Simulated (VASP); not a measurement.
The system is WS2.

```
W S
1.0
     3.16994    0.00000    0.00000
    -1.58497    2.74525    0.00000
     0.00000    0.00000   12.49112
W S
2 4
Direct
  0.33333 0.66667 0.25000
  0.66667 0.33333 0.75000
  0.33333 0.66667 0.62489
  0.66667 0.33333 0.12489
  0.33333 0.66667 0.87511
  0.66667 0.33333 0.37511
```

Base run:

```yaml
Program: VASP 6.6.1
Functional: r2SCAN0
Potentials_or_basis: VASP PAW PBE potentials, release 64 (W_sv, S)
Cutoff: 520 eV
k_mesh: 6 × 6 × 2
Occupations: gaussian, width 0.01 eV
Spin: no spin polarisation
```

Its results: band gap on the k mesh 2.36 eV (least direct gap 3.01 eV); pressure -2.6 GPa; largest force 0.441 eV/Å.

The run is repeated on the same cell with these changes: functional from r2SCAN0 to HSE06. What comes out?

Band gap on the k mesh 1.60 eV (least direct gap 2.25 eV); pressure -1.7 GPa; largest force 0.343 eV/Å.

Caveats: the PAW data sets were made with another functional, which shifts forces and pressure a little; spin-orbit coupling is left out, which moves the levels of the heavy elements; this functional lacks dispersion, which binds layers or chains, so the pressure and a relaxed spacing across them are unreliable (at least some runs).

A k mesh can miss the band edges.

Wall times with 6 atoms in the input: r2SCAN0 single point, 10 min; HSE06 single point, 11 min. They ran on 4 MPI ranks of Intel Xeon 6975P-C (Granite Rapids). Launch command: `mpirun -np 4 vasp_std > vasp.out`. Each time covers all that its run computed. The hosts were shared with other jobs.
